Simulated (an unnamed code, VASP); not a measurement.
# One calculation of GaAs, two programs

```
Ga As
1.0
     0.00000    2.83308    2.83308
     2.96114    0.00000    2.83308
     2.96114    2.83308    0.00000
Ga As
1 1
Cartesian
  0.0000 0.0000 0.0000
  1.4806 1.4165 1.4165
```

Change from the starting cell: uniaxial_x strain +4.5%.

Alike in both runs: task single point; functional r2SCAN; k mesh 8 × 8 × 8; occupations fermi-dirac, width 0.02 eV; no spin polarisation.

```csv
,VASP,unnamed code
version,VASP 6.6.1,unnamed code
potentials or method,"VASP PAW PBE potentials, release 64 (Ga_d, As_d)","plane waves, PAW"
plane-wave cutoff (eV),560,500
valence electrons in the cell,28,28
```

```tsv
	VASP	unnamed code	unnamed code less VASP
pressure (GPa)	-2.8	-2.9	-0.06
traceless stress, the component that is largest in VASP (GPa)	-2.08	-2.10	-0.014
```

VASP's potentials were made for PBE, not for r2SCAN.

Cost of the runs:

|  | VASP | unnamed code |
| --- | --- | --- |
| wall time | not given | 11 s |
| run on | 1 core | 4 threads |
| processor | AMD EPYC 7R43 (Zen 3) | Intel Xeon at 2.5 GHz (Skylake/Cascade Lake) |
| launch command | `mpirun -np 1 vasp_std > vasp.out` | `dft run input.yaml --threads 4 --pin off --max-ram 5529MiB --backend cpu --events-out ev --progress --plain --runs-dir out` |

Each time is that of a single run on a shared host, so it is rough. A run may also have computed things that aren't shown. The unnamed code was a development build.
